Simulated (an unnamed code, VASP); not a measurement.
Yb: VASP beside the unnamed code

The input INCAR:

```
  PREC = Accurate
  ENCUT = 520
  EDIFF = 1E-6
  ISMEAR = 0
  SIGMA = 0.15
  LREAL = False
  LASPH = True
  NELM = 100
  ALGO = Fast
  ISIF = 2
  LWAVE = False
  LCHARG = False
  GGA = PE
  NBANDS = 18
```

KPOINTS

```
regular mesh
0
Gamma
  14 14 14
```

Contents of POSCAR:

```
Yb
1.0
   -0.2872968390      2.6117894455      2.3244926065
    2.3244926065      0.0000000000      2.0371957675
    2.6117894455      2.6117894455     -0.2872968390
Yb
1
Direct
    0.0000000000      0.0000000000      0.0000000000
```

Input for the unnamed code:

```yaml
crystal:
  lattice:
    - [-0.287296839, 2.6117894455, 2.3244926065]
    - [2.3244926065, 0.0, 2.0371957675]
    - [2.6117894455, 2.6117894455, -0.287296839]
  atoms:
    - { symbol: Yb, position: [0.0, 0.0, 0.0] }
basis:
  ecutwfc: 420
kpoints:
  mp_grid: { grid: [14, 14, 14] }
hamiltonian:
  xc: pbe
scf:
  occupations: { method: gaussian, width: 0.15 }
output:
  forces: true
  stress: true
  eigenvalues: true
  write_density: true
  write_potential: true
  elf: true
  volumetric_format: npy
```

Change from the starting cell: engineering shear strain xz -0.2200, normal strain along z -0.1100.

Alike in both runs: task single point; functional PBE; k mesh 14 × 14 × 14; occupations gaussian, width 0.15 eV; no spin polarisation.

|  | VASP | unnamed code |
| --- | --- | --- |
| version | VASP 6.6.1 | unnamed code |
| potentials or method | VASP PAW PBE potentials, release 64 (Yb) | scalar-relativistic, plane waves, PAW |
| plane-wave cutoff (eV) | 520 | 420 |
| valence electrons in the cell | 24 | 24 |

The unnamed code gave:

* gap on the k mesh at the Fermi level (eV): none
* pressure (GPa): 3.5
* traceless stress, the component that is largest in VASP (GPa): 8.13

Q: Estimate VASP's values.

A: gap on the k mesh at the Fermi level (eV): none; pressure (GPa): 5.6; traceless stress, the component that is largest in VASP (GPa): 8.16.

A gap of «none» marks a metal or a gap that the smearing closes.

Neither program's run includes spin-orbit coupling.

Cost of the runs:

- unnamed code: 16 s of wall time on 2 threads of an Arm Neoverse V1, started by `dft run input.yaml --threads 2 --pin off --max-ram 5120MiB --backend cpu --events-out ev --progress --plain --runs-dir out`.

Each run was timed once on a host shared with other jobs, which can slow it. A run may also have computed things that aren't shown. The unnamed code was a development build. These times show the scale of the cost.
